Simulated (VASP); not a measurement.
# VCu3S4 (P-43m) in VASP: a series of runs

Runs on VCu3S4. Level: LDA+U. Tasks: single point.

Program: VASP 6.6.1. These are calculated values, not measurements. Logs are shortened: lines on timing, memory, paths and dates and some standing lists are left out, and cuts for length are marked.

## Step 1: The cell of the first run

Symmetry: P-43m, No. 215, cubic system. The conventional cell has a = 5.379 Å, b = 5.379 Å, c = 5.379 Å, α = 90.00°, β = 90.00°, γ = 90.00°. V (site symmetry -43m) has 4 S at 2.19 Å and 6 Cu at 2.69 Å within 2.9 Å. Cu (site symmetry -42m) has 4 S at 2.29 Å and 2 V at 2.69 Å within 3.0 Å. Within 2.9 Å of S (site symmetry 3m) lie 1 V at 2.19 Å and 3 Cu at 2.29 Å.

## Step 2: Single point, LDA+U, collinear spin, zero start

The input, INCAR:

```
SYSTEM = VCu3S4
PREC = Accurate
ENCUT = 600
EDIFF = 1E-6
ISMEAR = 0
SIGMA = 0.05
LREAL = .False.
LASPH = .True.
NELM = 200
ALGO = Normal
ISIF = 2
LWAVE = .False.
LCHARG = .False.
ISPIN = 2
MAGMOM = 0 0 0 0 0 0 0 0
LORBIT = 11
LMAXMIX = 4
LDAU = .True.
LDAUTYPE = 2
LDAUL = 2 2 -1
LDAUU = 5 5 0
LDAUJ = 0 0 0
LDAUPRINT = 1
NBANDS = 49
GGA_COMPAT = .False.
```

The input, KPOINTS:

```
Automatic mesh
0
Gamma
  4 4 4
  0 0 0
```

The input, POSCAR:

```
VCu3S4
1.0
    5.3790005200      0.0000000000      0.0000000000
    0.0000000000      5.3790005200      0.0000000000
    0.0000000000      0.0000000000      5.3790005200
V Cu S
1 3 4
Direct
    0.0000000000      0.0000000000      0.0000000000
    0.5000000000      0.0000000000      0.0000000000
    0.0000000000      0.5000000000      0.0000000000
    0.0000000000      0.0000000000      0.5000000000
    0.2350000000      0.2350000000      0.2350000000
    0.2350000000      0.7650000000      0.7650000000
    0.7650000000      0.7650000000      0.2350000000
    0.7650000000      0.2350000000      0.7650000000
```

Potentials or basis: VASP PAW LDA potentials, release 64 (V_sv, Cu, S).

Run with:

```
> cat potpaw_LDA.64/V_sv/POTCAR potpaw_LDA.64/Cu/POTCAR potpaw_LDA.64/S/POTCAR > POTCAR
> mpirun -np 1 vasp_std > vasp.out
```

OUTCAR:

```text
SYSTEM = VCu3S4
   PREC = Accurate
   ENCUT = 600
   EDIFF = 1E-6
   ISMEAR = 0
   LREAL = .False.
   LASPH = .True.
   NELM = 200
   ISIF = 2
   ISPIN = 2
   LORBIT = 11

 ion  position               nearest neighbor table
   1  0.000  0.000  0.000-   5 2.19   6 2.19   7 2.19   8 2.19   3 2.69   4 2.69   2 2.69   4 2.69
                             3 2.69   2 2.69
   2  0.500  0.000  0.000-   5 2.29   6 2.29   7 2.29   8 2.29   1 2.69   1 2.69
   3  0.000  0.500  0.000-   5 2.29   6 2.29   7 2.29   8 2.29   1 2.69   1 2.69
   4  0.000  0.000  0.500-   5 2.29   6 2.29   7 2.29   8 2.29   1 2.69   1 2.69
   5  0.235  0.235  0.235-   1 2.19   2 2.29   3 2.29   4 2.29
   6  0.235  0.765  0.765-   1 2.19   2 2.29   3 2.29   4 2.29
   7  0.765  0.765  0.235-   1 2.19   2 2.29   3 2.29   4 2.29
   8  0.765  0.235  0.765-   1 2.19   2 2.29   3 2.29   4 2.29

  LATTYP: Found a simple cubic cell.
 ALAT       =     5.3790005200

  Lattice vectors:

 A1 = (   5.3790005200,   0.0000000000,   0.0000000000)
 A2 = (   0.0000000000,   5.3790005200,   0.0000000000)
 A3 = (   0.0000000000,   0.0000000000,   5.3790005200)

Analysis of symmetry for initial positions (statically):
=====================================================================
 Subroutine PRICEL returns:
 Original cell was already a primitive cell.

 Routine SETGRP: Setting up the symmetry group for a
 simple cubic supercell.

 Subroutine GETGRP returns: Found 24 space group operations
 (whereof 24 operations were pure point group operations)
 out of a pool of 48 trial point group operations.

The static configuration has the point symmetry T_d .

Analysis of symmetry for dynamics (positions and initial velocities):
=====================================================================
 Subroutine PRICEL returns:
 Original cell was already a primitive cell.

 Routine SETGRP: Setting up the symmetry group for a
 simple cubic supercell.

 Subroutine GETGRP returns: Found 24 space group operations
 (whereof 24 operations were pure point group operations)
 out of a pool of 48 trial point group operations.

The dynamic configuration has the point symmetry T_d .

Analysis of structural, dynamic, and magnetic symmetry:
=====================================================================
 Subroutine PRICEL returns:
 Original cell was already a primitive cell.

 Routine SETGRP: Setting up the symmetry group for a
 simple cubic supercell.

 Subroutine GETGRP returns: Found 24 space group operations
 (whereof 24 operations were pure point group operations)
 out of a pool of 48 trial point group operations.

The overall configuration has the point symmetry T_d .

 Subroutine INISYM returns: Found 24 space group operations
 (whereof 24 operations are pure point group operations),
 and found     1 'primitive' translations

----------------------------------------------------------------------------------------

                                     Primitive cell

  volume of cell :     155.6341

  direct lattice vectors                    reciprocal lattice vectors
     5.379000520  0.000000000  0.000000000     0.185908143  0.000000000  0.000000000
     0.000000000  5.379000520  0.000000000     0.000000000  0.185908143  0.000000000
     0.000000000  0.000000000  5.379000520     0.000000000  0.000000000  0.185908143

  length of vectors
     5.379000520  5.379000520  5.379000520     0.185908143  0.185908143  0.185908143

  position of ions in fractional coordinates (direct lattice)
     0.000000000  0.000000000  0.000000000
     0.500000000  0.000000000  0.000000000
[... 93 lines left out ...]
     AMIX     =   0.40;   BMIX     =  1.00
     AMIX_MAG =   1.60;   BMIX_MAG =  1.00
  volume/ion in A,a.u.               =      19.45       131.28
  Fermi-wavevector in a.u.,A,eV,Ry     =   1.254313  2.370308 21.406061  1.573301
  Thomas-Fermi vector in A             =   2.388124
   LORBIT       =     11    0 simple, 1 ext, 2 COOP (PROOUT), +10 PAW based schemes
 LDA+U is selected, type is set to LDAUTYPE =  2
   angular momentum for each species LDAUL =     2    2   -1
   U (eV)           for each species LDAUU =   5.0  5.0  0.0
   J (eV)           for each species LDAUJ =   0.0  0.0  0.0
   GGA     = CA    functional components
   LHFCALC =     F    Hartree Fock is set to
   AEXX    =    0.0000 exact exchange contribution
   IVDW    =     0    specifies the selected vdW correction
   LEPSILON=     F    determine dielectric tensor
   LRPA    =     F    only Hartree local field effects (RPA)
 spin polarized calculation
 Gauss-broadening in eV      SIGMA  =   0.05
  energy-cutoff  :      600.00
  volume of cell :      155.63
 maximum number of plane-waves:      5232
 NGX is ok and might be reduce to    48

 number of electron      69.9999957 magnetization      -0.0000001

atom =   1  type =  1  l = 2

 onsite density matrix

spin component  1
[... 116 lines left out ...]
  o =  0.9172  v =  0.0000  0.0000  0.0000  0.0000  0.0000  0.0000 -0.0000 -1.0000  0.0000 -0.0000      0.0000  0.0000  0.0000  0.0000  0.0000  0.0000  0.0000  0.0000  0.0000  0.0000
  o =  0.9172  v =  0.0000 -0.0000 -1.0000  0.0000  0.0000  0.0000  0.0000  0.0000  0.0000  0.0000      0.0000  0.0000  0.0000  0.0000  0.0000  0.0000  0.0000  0.0000  0.0000  0.0000
  o =  0.9295  v =  1.0000  0.0000  0.0000  0.0000  0.0000  0.0000  0.0000  0.0000  0.0000  0.0000      0.0000  0.0000  0.0000  0.0000  0.0000  0.0000  0.0000  0.0000  0.0000  0.0000
  o =  0.9295  v =  0.0000  0.0000  0.0000  0.0000  0.0000  1.0000  0.0000  0.0000  0.0000  0.0000      0.0000  0.0000  0.0000  0.0000  0.0000  0.0000  0.0000  0.0000  0.0000  0.0000
  o =  0.9521  v =  0.0000 -0.0000 -0.0000 -0.0000 -1.0000  0.0000  0.0000  0.0000  0.0000  0.0000      0.0000  0.0000  0.0000  0.0000  0.0000  0.0000  0.0000  0.0000  0.0000  0.0000
  o =  0.9521  v =  0.0000  0.0000  0.0000  0.0000  0.0000  0.0000 -0.0000 -0.0000 -0.0000  1.0000      0.0000  0.0000  0.0000  0.0000  0.0000  0.0000  0.0000  0.0000  0.0000  0.0000
  o =  0.9527  v =  0.0000 -0.2758  0.0000  0.9612 -0.0000  0.0000  0.0000  0.0000  0.0000  0.0000      0.0000  0.0000  0.0000  0.0000  0.0000  0.0000  0.0000  0.0000  0.0000  0.0000
  o =  0.9527  v =  0.0000  0.9612  0.0000  0.2758 -0.0000  0.0000  0.0000  0.0000  0.0000  0.0000      0.0000  0.0000  0.0000  0.0000  0.0000  0.0000  0.0000  0.0000  0.0000  0.0000
  o =  0.9527  v =  0.0000  0.0000  0.0000  0.0000  0.0000  0.0000 -0.7611  0.0000  0.6487 -0.0000      0.0000  0.0000  0.0000  0.0000  0.0000  0.0000  0.0000  0.0000  0.0000  0.0000
  o =  0.9527  v =  0.0000  0.0000  0.0000  0.0000  0.0000  0.0000 -0.6487 -0.0000 -0.7611 -0.0000      0.0000  0.0000  0.0000  0.0000  0.0000  0.0000  0.0000  0.0000  0.0000  0.0000

 number of electron      69.9999957 magnetization       0.0000001

 Free energy of the ion-electron system (eV)
  ---------------------------------------------------
  ext. energy  EPLUGINS =         0.00000000
  ---------------------------------------------------
  free energy    TOTEN  =       -37.66690460 eV

  energy without entropy =      -37.66690460  energy(sigma->0) =      -37.66690460

 E-fermi :   3.8593     XC(G=0):  -9.8974

 val. band max:        3.4801279829   @ k =   0.5000   0.5000   0.5000
 cond. band min:       5.0000254540   @ k =   0.5000   0.5000   0.0000
 fundamental gap:      1.5198974712
 Fermi energy:         3.8592531994

 spin component 1

 k-point     1 :       0.0000    0.0000    0.0000
  band No.  band energies     occupation
      1     -61.0703      1.00000
      2     -35.3633      1.00000
      3     -35.3633      1.00000
      4     -35.3633      1.00000
      5     -10.0643      1.00000
      6      -8.8413      1.00000
[... 489 lines left out ...]
     46      10.8839      0.00000
     47      10.8839      0.00000
 Fermi energy:         3.8592531994

 spin component 2

 k-point     1 :       0.0000    0.0000    0.0000
  band No.  band energies     occupation
      1     -61.0703      1.00000
      2     -35.3633      1.00000
      3     -35.3633      1.00000
      4     -35.3633      1.00000
      5     -10.0643      1.00000
      6      -8.8413      1.00000
[... 489 lines left out ...]
     46      10.8839      0.00000
     47      10.8839      0.00000
 [bands above 47 left out]

------------------------ aborting loop because EDIFF is reached ----------------------------------------

  FORCE on cell =-STRESS in cart. coord.  units (eV):
  Direction    XX          YY          ZZ          XY          YZ          ZX
  --------------------------------------------------------------------------------------
  -------------------------------------------------------------------------------------
  Total       -2.4679039     -2.4679039     -2.4679039     -0.0000000     -0.0000000     -0.0000000
  in kB      -25.4058693    -25.4058693    -25.4058693     -0.0000000     -0.0000000     -0.0000000
  external PRESSURE =     -25.4058693 kB  Pullay stress =       0.0000000 kB

 VOLUME and BASIS-vectors are now :
 -----------------------------------------------------------------------------
  energy-cutoff  :      600.00
  volume of cell :      155.63
      direct lattice vectors                 reciprocal lattice vectors
     5.379000520  0.000000000  0.000000000     0.185908143  0.000000000  0.000000000
     0.000000000  5.379000520  0.000000000     0.000000000  0.185908143  0.000000000
     0.000000000  0.000000000  5.379000520     0.000000000  0.000000000  0.185908143

 POSITION                                       TOTAL-FORCE (eV/Angst)
 -----------------------------------------------------------------------------------
      0.00000      0.00000      0.00000         0.000000      0.000000      0.000000
      2.68950      0.00000      0.00000        -0.000000      0.000000      0.000000
      0.00000      2.68950      0.00000         0.000000     -0.000000      0.000000
      0.00000      0.00000      2.68950        -0.000000     -0.000000     -0.000000
      1.26407      1.26407      1.26407        -0.034796     -0.034796     -0.034796
      1.26407      4.11494      4.11494        -0.034796      0.034796      0.034796
      4.11494      4.11494      1.26407         0.034796      0.034796     -0.034796
      4.11494      1.26407      4.11494         0.034796     -0.034796      0.034796
 -----------------------------------------------------------------------------------
    total drift:                               -0.000000     -0.000000      0.000000

  FREE ENERGIE OF THE ION-ELECTRON SYSTEM (eV)
  ---------------------------------------------------
  free  energy   TOTEN  =       -37.6669045987 eV

  energy  without entropy=      -37.6669045987  energy(sigma->0) =      -37.66690460

 total charge

# of ion       s       p       d       tot
------------------------------------------
    1        2.328   6.289   3.091  11.707
    2        0.392   0.421   9.384  10.197
    3        0.392   0.421   9.384  10.197
    4        0.392   0.421   9.384  10.197
    5        1.340   2.362   0.000   3.702
    6        1.340   2.362   0.000   3.702
    7        1.340   2.362   0.000   3.702
    8        1.340   2.362   0.000   3.702
--------------------------------------------------
tot          8.863  16.999  31.244  57.106

 magnetization (x)

# of ion       s       p       d       tot
------------------------------------------
    1        0.000  -0.000   0.000   0.000
    2        0.000  -0.000  -0.000  -0.000
    3        0.000  -0.000  -0.000  -0.000
    4        0.000  -0.000  -0.000  -0.000
    5       -0.000  -0.000   0.000  -0.000
    6       -0.000  -0.000   0.000  -0.000
    7       -0.000  -0.000   0.000  -0.000
    8       -0.000  -0.000   0.000  -0.000
--------------------------------------------------
tot          0.000  -0.000   0.000   0.000
```

It took 9.4 min on 1 thread of AMD EPYC 7R13, shared host; peak memory 0.36 GiB.

Results:

```
Free energy                                           : -37.6669 eV
Pressure                                              : -2.5 GPa
Largest force                                         : 0.060 eV/Å
Band gap on the k mesh                                : 1.52 eV (least direct gap 1.65 eV)
Net moment                                            : 0.00 μB per cell
Valence electrons inside the program's atomic spheres : V 11.71; Cu 10.20; S 3.70
```

Forces on the atoms (eV/Å):
```
V    0.000  0.000  0.000
Cu   0.000  0.000  0.000
Cu   0.000  0.000  0.000
Cu   0.000  0.000  0.000
S   -0.035 -0.035 -0.035
S   -0.035  0.035  0.035
S    0.035  0.035 -0.035
S    0.035 -0.035  0.035
```

Eigenvalues of the final occupation matrices:
```tsv
site	spin	trace	eigenvalues
site 1 d	1	1.56	0.20 0.20 0.39 0.39 0.39
site 1 d	2	1.56	0.20 0.20 0.39 0.39 0.39
site 2 d	1	4.70	0.92 0.93 0.95 0.95 0.95
site 2 d	2	4.70	0.92 0.93 0.95 0.95 0.95
site 3 d	1	4.70	0.92 0.93 0.95 0.95 0.95
site 3 d	2	4.70	0.92 0.93 0.95 0.95 0.95
site 4 d	1	4.70	0.92 0.93 0.95 0.95 0.95
site 4 d	2	4.70	0.92 0.93 0.95 0.95 0.95
```

Caveat: no moment was typed at the start, so none could form. A k mesh can miss the band edges.

## Step 3: Single point, LDA+U, collinear spin, zero start

The input, INCAR:

```
PREC = Accurate ; ENCUT = 600
EDIFF = 1E-6 ; ISMEAR = 0
SIGMA = 0.05 ; LREAL = F
LASPH = T ; NELM = 200
ALGO = Normal ; ISIF = 2
LWAVE = F ; LCHARG = F
ISPIN = 2 ; MAGMOM = 0 0 0 0 0 0 0 0
LORBIT = 11 ; LMAXMIX = 4
LDAU = T ; LDAUTYPE = 2
LDAUL = 2 2 -1 ; LDAUU = 5 5 0
LDAUJ = 0 0 0 ; LDAUPRINT = 1
GGA = CA ; NBANDS = 49
GGA_COMPAT = F
```

The input, KPOINTS:

```
regular mesh
0
Gamma
  4 4 4
```

POSCAR is that of step 2.

Potentials or basis: VASP PAW LDA potentials, release 64 (V_sv, Cu, S).

Run with:

```
> cat potpaw_LDA.64/V_sv/POTCAR potpaw_LDA.64/Cu/POTCAR potpaw_LDA.64/S/POTCAR > POTCAR
> mpirun -np 1 vasp_std > vasp.out
```

Wall time 8.3 min (1 thread of AMD EPYC 7R13, shared host); peak memory 0.36 GiB.

The run converged. Its results:

```yaml
Free_energy: -37.6669 eV
Pressure: -2.5 GPa
Largest_force: 0.060 eV/Å
Band_gap_on_the_k_mesh: 1.52 eV (least direct gap 1.65 eV)
Net_moment: 0.00 μB per cell
Valence_electrons_inside_the_program's_atomic_spheres: V 11.71; Cu 10.20; S 3.70
```

Forces on the atoms (eV/Å):
```
V    0.000  0.000  0.000
Cu   0.000  0.000  0.000
Cu   0.000  0.000  0.000
Cu   0.000  0.000  0.000
S   -0.035 -0.035 -0.035
S   -0.035  0.035  0.035
S    0.035  0.035 -0.035
S    0.035 -0.035  0.035
```

Levels at points of the mesh, in eV from the valence-band top:
Spin up:
```
           k point  band 31  band 32  band 33  band 34  band 35  band 36  band 37  band 38  band 39  band 40
(0.00, 0.00, 0.00)    -1.67    -1.67    -0.91    -0.91    -0.91     1.71     1.71     2.01     2.01     2.01
(0.50, 0.00, 0.00)    -1.82    -1.76    -1.60    -0.67    -0.67     1.54     1.68     1.92     1.93     1.93
(0.50, 0.50, 0.00)    -2.04    -1.78    -1.02    -1.02    -0.13     1.52     1.84     2.08     2.08     2.14
(0.50, 0.50, 0.50)    -1.92    -1.92     0.00     0.00     0.00     2.11     2.11     2.26     2.26     2.26
```
Spin down:
```tsv
k point	band 33	band 34	band 35	band 36	band 37	band 38
(0.00, 0.00, 0.00)	-0.91	-0.91	-0.91	1.71	1.71	2.01
(0.50, 0.00, 0.00)	-1.60	-0.67	-0.67	1.54	1.68	1.92
(0.50, 0.50, 0.00)	-1.02	-1.02	-0.13	1.52	1.84	2.08
(0.50, 0.50, 0.50)	0.00	0.00	0.00	2.11	2.11	2.26
```

Eigenvalues of the final occupation matrices:
| site | spin | trace | eigenvalues |
| --- | --- | --- | --- |
| site 1 d | 1 | 1.56 | 0.20 0.20 0.39 0.39 0.39 |
| site 1 d | 2 | 1.56 | 0.20 0.20 0.39 0.39 0.39 |
| site 2 d | 1 | 4.70 | 0.92 0.93 0.95 0.95 0.95 |
| site 2 d | 2 | 4.70 | 0.92 0.93 0.95 0.95 0.95 |
| site 3 d | 1 | 4.70 | 0.92 0.93 0.95 0.95 0.95 |
| site 3 d | 2 | 4.70 | 0.92 0.93 0.95 0.95 0.95 |
| site 4 d | 1 | 4.70 | 0.92 0.93 0.95 0.95 0.95 |
| site 4 d | 2 | 4.70 | 0.92 0.93 0.95 0.95 0.95 |

Caveat: no moment was typed at the start, so none could form.
